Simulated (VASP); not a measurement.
# InGaP2 (P-4m2) in VASP: a series of runs

Runs on InGaP2. Level: PBE. Tasks: single point, relaxation of cell and atoms.

Everything below comes from runs of VASP 6.6.1. Logs are shortened: lines on timing, memory, paths and dates and some standing lists are left out, and cuts for length are marked.

## Step 1: The cell of the first run

Symmetry: P-4m2, No. 115, tetragonal system. Conventional cell: a = 3.904 Å, b = 3.904 Å, c = 5.521 Å, α = 90.00°, β = 90.00°, γ = 90.00°. In (site symmetry -4m2) has 4 P at 2.39 Å within 3.2 Å. Within 3.2 Å of Ga (site symmetry -4m2) lie 4 P at 2.39 Å. Within 3.2 Å of P (site symmetry 2mm) lie 2 Ga at 2.39 Å and 2 In at 2.39 Å.

## Step 2: Single point, PBE

INCAR

```
PREC = Accurate
ENCUT = 520
EDIFF = 1E-6
ISMEAR = 0
SIGMA = 0.1
LREAL = False
LASPH = True
NELM = 60
ALGO = Normal
ISIF = 2
LWAVE = False
LCHARG = True
GGA = PE
LELF = True
LVHAR = True
NBANDS = 26
```

KPOINTS

```
Automatic mesh
0
Gamma
  4 4 4
```

POSCAR

```
InGaP2
1.0
    3.9036196700      0.0000000000      0.0000000000
    0.0000000000      3.9036196700      0.0000000000
    0.0000000000      0.0000000000      5.5205518700
In Ga P
1 1 2
Direct
    0.5000000000      0.5000000000      0.5000000000
    0.0000000000      0.0000000000      0.0000000000
    0.5000000000      0.0000000000      0.7500000000
    0.0000000000      0.5000000000      0.2500000000
```

Potentials or basis: VASP PAW PBE potentials, release 64 (In_d, Ga_d, P).

On the command line:

```console
$ cat potpaw_PBE.64/In_d/POTCAR potpaw_PBE.64/Ga_d/POTCAR potpaw_PBE.64/P/POTCAR > POTCAR
$ mpirun -np 1 vasp_std > vasp.out
```

OUTCAR:

```text
PREC = Accurate
   ENCUT = 520
   EDIFF = 1E-6
   ISMEAR = 0
   LREAL = False
   LASPH = True
   NELM = 60
   ISIF = 2
   GGA = PE

 ion  position               nearest neighbor table
   1  0.500  0.500  0.500-   3 2.39   4 2.39   3 2.39   4 2.39
   2  0.000  0.000  0.000-   3 2.39   4 2.39   4 2.39   3 2.39
   3  0.500  0.000  0.750-   1 2.39   2 2.39   1 2.39   2 2.39
   4  0.000  0.500  0.250-   1 2.39   2 2.39   2 2.39   1 2.39

  LATTYP: Found a simple tetragonal cell.
 ALAT       =     3.9036196700
 C/A-ratio  =     1.4142135599

  Lattice vectors:

 A1 = (   3.9036196700,   0.0000000000,   0.0000000000)
 A2 = (   0.0000000000,   3.9036196700,   0.0000000000)
 A3 = (   0.0000000000,   0.0000000000,   5.5205518700)

Analysis of symmetry for initial positions (statically):
=====================================================================
 Subroutine PRICEL returns:
 Original cell was already a primitive cell.

 Routine SETGRP: Setting up the symmetry group for a
 simple tetragonal supercell.

 Subroutine GETGRP returns: Found  8 space group operations
 (whereof  8 operations were pure point group operations)
 out of a pool of 16 trial point group operations.

The static configuration has the point symmetry D_2d.

Analysis of symmetry for dynamics (positions and initial velocities):
=====================================================================
 Subroutine PRICEL returns:
 Original cell was already a primitive cell.

 Routine SETGRP: Setting up the symmetry group for a
 simple tetragonal supercell.

 Subroutine GETGRP returns: Found  8 space group operations
 (whereof  8 operations were pure point group operations)
 out of a pool of 16 trial point group operations.

The dynamic configuration has the point symmetry D_2d.

 Subroutine INISYM returns: Found  8 space group operations
 (whereof  8 operations are pure point group operations),
 and found     1 'primitive' translations

----------------------------------------------------------------------------------------

                                     Primitive cell

  volume of cell :      84.1235
[... 79 lines left out ...]
   ICHARG =      2    charge: 1-file 2-atom 10-const
   ISPIN  =      1    spin polarized calculation?
   LNONCOLLINEAR =      F non collinear calculations
   LSORBIT =      F    spin-orbit coupling
   LASPH  =      T    aspherical Exc in radial PAW
   ENCUT  =  520.0 eV  38.22 Ry    6.18 a.u.   7.26  7.26 10.26*2*pi/ulx,y,z
   NELM   =     60;   NELMIN=  2; NELMDL= -5     # of ELM steps
   EDIFF  = 0.1E-05   stopping-criterion for ELM
   LREAL  =      F    real-space projection
   EDIFFG = 0.1E-04   stopping-criterion for IOM
   NSW    =      0    number of steps for IOM
   IBRION =     -1    ionic relax: 0-MD 1-quasi-New 2-CG
   NFREE  =      0    steps in history (QN), initial steepest desc. (CG)
   ISIF   =      2    stress and relaxation
   ISYM   =      2    0-nonsym 1-usesym 2-fastsym
   POTIM  = 0.5000    time-step for ionic-motion
   TEBEG  =    0.0;   TEEND  =   0.0 temperature during run
   PSTRESS=    0.0 pullay stress
   NELECT =      36.0000    total number of electrons
   NUPDOWN=      -1.0000    fix difference up-down
   EMIN   =  10.00;   EMAX   =-10.00  energy-range for DOS
   EFERMI =   0.00;   METHOD = LEGACY
   ISMEAR =     0;   SIGMA  =   0.10  broadening in eV -4-tet -1-fermi 0-gaus
   EFERMI_NEDOS =   21; number of points for ismear=-14 and -15
   IALGO  =     38    algorithm
   IMIX   =      4    mixing-type and parameters
     AMIX     =   0.40;   BMIX     =  1.00
     AMIX_MAG =   1.60;   BMIX_MAG =  1.00
  volume/ion in A,a.u.               =      21.03       141.92
  Fermi-wavevector in a.u.,A,eV,Ry     =   1.233682  2.331321 20.707671  1.521971
  Thomas-Fermi vector in A             =   2.368402
   LORBIT       =      0    0 simple, 1 ext, 2 COOP (PROOUT), +10 PAW based schemes
   GGA     = PE    functional components
   LHFCALC =     F    Hartree Fock is set to
   AEXX    =    0.0000 exact exchange contribution
   IVDW    =     0    specifies the selected vdW correction
   LEPSILON=     F    determine dielectric tensor
   LRPA    =     F    only Hartree local field effects (RPA)
 non-spin polarized calculation
 Gauss-broadening in eV      SIGMA  =   0.10
  energy-cutoff  :      520.00
  volume of cell :       84.12
 maximum number of plane-waves:      2316
 NGX is ok and might be reduce to    30
   NGX = 15   NGY = 15   NGZ = 21

 number of electron      35.9999997 magnetization

 Free energy of the ion-electron system (eV)
  ---------------------------------------------------
  ext. energy  EPLUGINS =         0.00000000
  ---------------------------------------------------
  free energy    TOTEN  =       -16.82240550 eV

  energy without entropy =      -16.82240550  energy(sigma->0) =      -16.82240550

 E-fermi :   6.3029     XC(G=0):  -9.8772

 val. band max:        5.8519537114   @ k =   0.0000   0.0000   0.0000
 cond. band min:       7.1416803726   @ k =   0.5000   0.0000   0.5000
 fundamental gap:      1.2897266612
 Fermi energy:         6.3029108224

 k-point     1 :       0.0000    0.0000    0.0000
  band No.  band energies     occupation
      1      -8.9734      2.00000
      2      -8.8247      2.00000
      3      -8.8247      2.00000
      4      -8.7911      2.00000
      5      -8.7736      2.00000
      6      -8.7348      2.00000
[... 511 lines left out ...]
     25      11.8300      0.00000
     26      12.2079      0.00000

------------------------ aborting loop because EDIFF is reached ----------------------------------------

  FORCE on cell =-STRESS in cart. coord.  units (eV):
  Direction    XX          YY          ZZ          XY          YZ          ZX
  --------------------------------------------------------------------------------------
  -------------------------------------------------------------------------------------
  Total        6.0749458      6.0749458      5.5558448      0.0000000      0.0000000     -0.0000000
  in kB      115.7005707    115.7005707    105.8140163      0.0000000      0.0000000     -0.0000000
  external PRESSURE =     112.4050526 kB  Pullay stress =       0.0000000 kB

 VOLUME and BASIS-vectors are now :
 -----------------------------------------------------------------------------
  energy-cutoff  :      520.00
  volume of cell :       84.12
      direct lattice vectors                 reciprocal lattice vectors
     3.903619670  0.000000000  0.000000000     0.256172497  0.000000000  0.000000000
     0.000000000  3.903619670  0.000000000     0.000000000  0.256172497  0.000000000
     0.000000000  0.000000000  5.520551870     0.000000000  0.000000000  0.181141310

 POSITION                                       TOTAL-FORCE (eV/Angst)
 -----------------------------------------------------------------------------------
      1.95181      1.95181      2.76028         0.000000     -0.000000      0.000000
      0.00000      0.00000      0.00000         0.000000      0.000000      0.000000
      1.95181      0.00000      4.14041         0.000000      0.000000      1.985477
      0.00000      1.95181      1.38014         0.000000      0.000000     -1.985477
 -----------------------------------------------------------------------------------
    total drift:                                0.000000      0.000000      0.000000

  FREE ENERGIE OF THE ION-ELECTRON SYSTEM (eV)
  ---------------------------------------------------
  free  energy   TOTEN  =       -16.8224054971 eV

  energy  without entropy=      -16.8224054971  energy(sigma->0) =      -16.82240550
```

stdout:

```text
POSCAR found type information on POSCAR InGaP
 POSCAR found :  3 types and       4 ions
 scaLAPACK will be used
 LDA part: xc-table for (Slater+PW92), standard interpolation
 POSCAR, INCAR and KPOINTS ok, starting setup
 FFT: planning ... GRIDC
 FFT: planning ... GRID_SOFT
 FFT: planning ... GRID
 WAVECAR not read
 entering main loop
```

Wall time 21 s (1 thread of Intel Xeon 6975P-C (Granite Rapids), shared host); peak memory 0.2 GiB.

What came out:

```yaml
Free_energy: -16.8224 eV
Pressure: 11.2 GPa
Largest_force: 1.985 eV/Å
Band_gap_on_the_k_mesh: 1.29 eV, indirect (least direct gap 1.40 eV)
```

Forces in eV/Å, atoms in the order of the input:
```
In   0.000  0.000  0.000
Ga   0.000  0.000  0.000
P    0.000  0.000  1.985
P    0.000  0.000 -1.985
```

Caveat: spin-orbit coupling is left out, which moves the levels of the heavy elements; forces of over 1 eV/Å act on the atoms, so gaps and moduli don't describe the material at rest.

## Step 3: Single point, PBE

This run uses another cell than the first one, of 23.55 Å³/atom, 1.120 times its volume.

INCAR

```
SYSTEM = InGaP2
  PREC = Accurate
  ENCUT = 520
  EDIFF = 1E-6
  ISMEAR = 0
  SIGMA = 0.1
  LREAL = .False.
  LASPH = .True.
  NELM = 80
  ALGO = Normal
  ISIF = 2
  LWAVE = .False.
  LCHARG = .False.
  GGA = PE
  NBANDS = 26
```

KPOINTS

```
Automatic mesh
0
Gamma
  4 4 4
  0 0 0
```

POSCAR

```
InGaP2
1.0
    4.0616334951      0.0000000000      0.0000000000
    0.0000000000      4.0616334951      0.0000000000
    0.0000000000      0.0000000000      5.7090469704
In Ga P
1 1 2
Direct
    0.5000000000      0.5000000000      0.5000000000
    0.0000000000      0.0000000000      0.0000000000
    0.5000000000      0.0000000000      0.7716230673
    0.0000000000      0.5000000000      0.2283769327
```

Potentials or basis: VASP PAW PBE potentials, release 64 (In_d, Ga_d, P).

On the command line:

```console
$ cat potpaw_PBE.64/In_d/POTCAR potpaw_PBE.64/Ga_d/POTCAR potpaw_PBE.64/P/POTCAR > POTCAR
$ mpirun -np 1 vasp_std > vasp.out
```

It took 25 s on 1 thread of Intel Xeon 6975P-C (Granite Rapids), shared host; peak memory 0.2 GiB.

It converged, with:

```
Free energy            : -17.3530 eV
Pressure               : 0.1 GPa
Largest force          : 0.036 eV/Å
Band gap on the k mesh : 0.76 eV, direct
```

Forces on the atoms (eV/Å):
```
In   0.000  0.000  0.000
Ga   0.000  0.000  0.000
P    0.000  0.000 -0.036
P    0.000  0.000  0.036
```

Stress tensor (GPa, compression positive):
```
0.02 0.00 0.00
0.00 0.02 0.00
0.00 0.00 0.12
```

Levels at points of the mesh, in eV from the valence-band top:
| k point | band 14 | band 15 | band 16 | band 17 | band 18 | band 19 | band 20 | band 21 | band 22 | band 23 |
| --- | --- | --- | --- | --- | --- | --- | --- | --- | --- | --- |
| (0.00, 0.00, 0.00) | -2.50 | -2.50 | -0.12 | 0.00 | 0.00 | 0.76 | 1.78 | 2.01 | 3.99 | 3.99 |
| (0.50, 0.00, 0.00) | -4.71 | -3.08 | -2.80 | -1.46 | -0.82 | 2.34 | 3.48 | 4.88 | 5.24 | 5.38 |
| (0.50, 0.50, 0.00) | -5.63 | -2.54 | -2.38 | -2.38 | -2.17 | 1.76 | 1.76 | 1.87 | 2.26 | 9.48 |
| (0.00, 0.00, 0.50) | -3.50 | -1.88 | -1.88 | -1.16 | -1.16 | 2.05 | 2.18 | 3.27 | 3.61 | 6.20 |
| (0.50, 0.00, 0.50) | -5.83 | -1.42 | -1.00 | -0.96 | -0.72 | 1.12 | 1.65 | 4.42 | 4.69 | 4.76 |
| (0.50, 0.50, 0.50) | -5.34 | -3.17 | -3.06 | -3.01 | -3.01 | 4.43 | 4.48 | 4.51 | 4.51 | 5.69 |

Caveat: spin-orbit coupling is left out, which moves the levels of the heavy elements. A k mesh can miss the band edges.

## Step 4: Relaxation of cell and atoms, PBE

INCAR

```
SYSTEM = InGaP2
ALGO     = Normal         ! electronic algorithm
EDIFF    = 1E-7           ! SCF threshold, eV
EDIFFG   = -0.04          ! ionic threshold
ENCUT    = 600            ! plane-wave cutoff, eV
GGA      = PE             ! functional
IBRION   = 2              ! ionic algorithm
ISIF     = 3              ! what is computed and relaxed
ISMEAR   = 0              ! smearing method
LASPH    = .True.         ! aspherical terms in the spheres
LCHARG   = .False.        ! write CHGCAR
LREAL    = .False.        ! projectors in reciprocal space
LWAVE    = .False.        ! write WAVECAR
NELM     = 80             ! most SCF steps
NSW      = 90             ! ionic steps
PREC     = Accurate       ! precision mode
SIGMA    = 0.1            ! smearing width, eV
```

KPOINTS

```
k-points
0
Gamma
  4 4 4
  0 0 0
```

POSCAR

```
InGaP2
1.0
    3.9036196700      0.0000000000      0.0000000000
    0.0000000000      3.9036196700      0.0000000000
    0.0000000000      0.0000000000      5.5205518700
In Ga P
1 1 2
Direct
    0.5000000000      0.5000000000      0.5000000000
    0.0000000000      0.0000000000      0.0000000000
    0.5000000000      0.0000000000      0.7500000000
    0.0000000000      0.5000000000      0.2500000000
```

On the command line:

```console
$ cat potpaw_PBE.64/In_d/POTCAR potpaw_PBE.64/Ga_d/POTCAR potpaw_PBE.64/P/POTCAR > POTCAR
$ mpirun -np 1 vasp_std > vasp.out
```

Run time: 1.8 min. Hardware: 1 thread of Intel Xeon 6975P-C (Granite Rapids), shared host; peak memory 0.24 GiB.

Results (log left out):

```yaml
Free_energy: -17.3514 eV
Relaxed_volume: 23.61 Å³/atom
Relaxed_cell: a = 4.063 Å, b = 4.063 Å, c = 5.720 Å, α = 90.00°, β = 90.00°, γ = 90.00°
Space_group_after_relaxing_to_0.05_Å: P-4m2 (No. 115)
Energy_gained_by_relaxing: 132.2 meV/atom
Ionic_steps: 7
Pressure_after_relaxing: -0.1 GPa
Largest_force_after_relaxing: 0.019 eV/Å
Band_gap_on_the_k_mesh: 0.74 eV, direct
```

Forces on the atoms (eV/Å):
```
In   0.000  0.000  0.000
Ga   0.000  0.000  0.000
P    0.000  0.000 -0.019
P    0.000  0.000  0.019
```

The path:
```csv
step,energy change (eV),largest force (eV/Å),pressure (GPa),volume (Å³)
1,0.0000,1.9852,11.23,84.12
2,-0.3722,0.1274,-4.92,103.38
3,-0.4888,0.6068,-1.01,96.18
4,-0.4888,0.6274,-0.84,95.93
5,-0.5207,0.3045,-0.21,94.72
6,-0.5284,0.0407,0.36,93.77
7,-0.5289,0.0191,-0.14,94.44
```

Final structure:
```yaml
crystal:
  lattice:
    - [4.06323, 0.00000, 0.00000]
    - [0.00000, 4.06323, 0.00000]
    - [0.00000, 0.00000, 5.72038]
  atoms:
    - { symbol: In, position: [0.50000, 0.50000, 0.50000] }
    - { symbol: Ga, position: [0.00000, 0.00000, 0.00000] }
    - { symbol: P, position: [0.50000, 0.00000, 0.77133] }
    - { symbol: P, position: [0.00000, 0.50000, 0.22867] }
```

Levels at points of the mesh, in eV from the valence-band top:
```
           k point  band 14  band 15  band 16  band 17  band 18  band 19  band 20  band 21  band 22
(0.00, 0.00, 0.00)    -2.49    -2.49    -0.13     0.00     0.00     0.74     1.78     2.02     3.99
(0.50, 0.00, 0.00)    -4.71    -3.08    -2.80    -1.44    -0.81     2.34     3.47     4.88     5.23
(0.50, 0.50, 0.00)    -5.62    -2.53    -2.37    -2.37    -2.17     1.76     1.76     1.87     2.25
(0.00, 0.00, 0.50)    -3.51    -1.87    -1.87    -1.16    -1.16     2.05     2.19     3.26     3.60
(0.50, 0.00, 0.50)    -5.82    -1.41    -1.00    -0.96    -0.71     1.12     1.64     4.42     4.69
(0.50, 0.50, 0.50)    -5.34    -3.16    -3.05    -3.00    -3.00     4.40     4.46     4.50     4.50
```

Caveat: spin-orbit coupling is left out, which moves the levels of the heavy elements.

## Step 5: Single point, PBE

This run uses another cell than the first one, of 23.56 Å³/atom, 1.120 times its volume.

INCAR

```
  PREC = Accurate
  ENCUT = 520
  EDIFF = 1E-7
  ISMEAR = 0
  SIGMA = 0.02
  LREAL = F
  LASPH = T
  NELM = 80
  ALGO = Normal
  ISIF = 2
  LWAVE = F
  LCHARG = T
  GGA = PE
  LELF = T
  LVHAR = T
  NBANDS = 26
```

KPOINTS

```
Automatic mesh
0
Gamma
  8 8 6
```

POSCAR

```
InGaP2
1.0
    4.0424431583      0.0000000000      0.0000000000
    0.0000000000      4.0424431583      0.0000000000
    0.0000000000      0.0000000000      5.7663218592
In Ga P
1 1 2
Direct
    0.5000000000      0.5000000000      0.5000000000
    0.0000000000      0.0000000000      0.0000000000
    0.5000000000      0.0000000000      0.7708278099
    0.0000000000      0.5000000000      0.2291721901
```

On the command line:

```console
$ cat potpaw_PBE.64/In_d/POTCAR potpaw_PBE.64/Ga_d/POTCAR potpaw_PBE.64/P/POTCAR > POTCAR
$ mpirun -np 1 vasp_std > vasp.out
```

Wall time 76 s (1 thread of Intel Xeon 6975P-C (Granite Rapids), shared host); peak memory 0.28 GiB.

Results (log left out):

```yaml
Free_energy: -17.4343 eV
Pressure: 0.0 GPa
Largest_force: 0.007 eV/Å
Band_gap_on_the_k_mesh: 0.75 eV, direct
```

Forces in eV/Å, atoms in the order of the input:
```
In   0.000  0.000  0.000
Ga   0.000  0.000  0.000
P    0.000  0.000 -0.007
P    0.000  0.000  0.007
```

Levels at points of the mesh, in eV from the valence-band top:
| k point | band 14 | band 15 | band 16 | band 17 | band 18 | band 19 | band 20 | band 21 | band 22 | band 23 |
| --- | --- | --- | --- | --- | --- | --- | --- | --- | --- | --- |
| (0.00, 0.00, 0.00) | -2.46 | -2.46 | -0.17 | 0.00 | 0.00 | 0.75 | 1.81 | 2.08 | 3.97 | 3.97 |
| (0.50, 0.00, 0.00) | -4.74 | -3.13 | -2.87 | -1.41 | -0.78 | 2.40 | 3.51 | 4.87 | 5.18 | 5.36 |
| (0.50, 0.50, 0.00) | -5.61 | -2.59 | -2.41 | -2.41 | -2.23 | 1.72 | 1.72 | 1.82 | 2.19 | 9.50 |
| (0.00, 0.00, 0.50) | -3.56 | -1.84 | -1.84 | -1.15 | -1.15 | 2.11 | 2.22 | 3.25 | 3.59 | 6.19 |
| (0.50, 0.00, 0.50) | -5.84 | -1.38 | -1.06 | -1.03 | -0.69 | 1.12 | 1.62 | 4.35 | 4.71 | 4.81 |
| (0.50, 0.50, 0.50) | -5.34 | -3.18 | -3.08 | -3.02 | -3.02 | 4.30 | 4.39 | 4.43 | 4.43 | 5.54 |

Caveat: spin-orbit coupling is left out, which moves the levels of the heavy elements.

(Continued in part 2 of 2.)
